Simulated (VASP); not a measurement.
Here is a VASP 6.6.1 calculation.

The input INCAR:

```
  PREC = Accurate
  ENCUT = 520
  EDIFF = 1E-6
  ISMEAR = -1
  SIGMA = 0.0191
  LREAL = F
  LASPH = T
  NELM = 80
  ALGO = Normal
  ISIF = 2
  LWAVE = F
  LCHARG = F
  GGA = PE
  NBANDS = 42
```

The input KPOINTS:

```
Automatic mesh
0
Gamma
  9 9 9
```

File POSCAR:

```
CoGe2Rh2
1.0
    0.0000000000      3.9076680000      0.0000000000
    3.9076680000      0.0000000000      0.0000000000
    1.9538340000      1.9538340000     -4.5910210000
Co Ge Rh
1 2 2
Direct
    0.0000000000      0.0000000000      0.0000000000
    0.3750000000      0.3750000000      0.2500000000
    0.6250000000      0.6250000000      0.7500000000
    0.7500000000      0.2500000000      0.5000000000
    0.2500000000      0.7500000000      0.5000000000
```

Potentials or basis: VASP PAW PBE potentials, release 64 (Co, Ge_d, Rh_pv).

Run with:

```bash
$ cat potpaw_PBE.64/Co/POTCAR potpaw_PBE.64/Ge_d/POTCAR potpaw_PBE.64/Rh_pv/POTCAR > POTCAR
$ mpirun -np 1 vasp_std > vasp.out
```

**Question.** Predict the largest force.

**Answer.** 3.087 eV/Å.

**Question.** What does it give for the band gap on the k mesh?

**Answer.** Zero (an odd number of electrons rules out a gap without spin polarisation).

**Question.** Predict the pressure.

**Answer.** 32.6 GPa.

Forces on the atoms (eV/Å):
```
Co   0.000  0.000  0.000
Ge   0.000  0.000  3.087
Ge   0.000  0.000 -3.087
Rh   0.000  0.000  0.000
Rh   0.000  0.000  0.000
```

Caveat: the cell stands under pressure; the run has no spin polarisation; forces of over 1 eV/Å act on the atoms, so gaps and moduli don't describe the material at rest. Spin polarisation is off, so any magnetic state and its effect on volume and gap are missing.

The PBE single point behind this (5 atoms in its input) needed 5.7 min (wall time) on one MPI rank of AMD EPYC 7R43 (Zen 3). The host was shared with other jobs, which can slow a run.
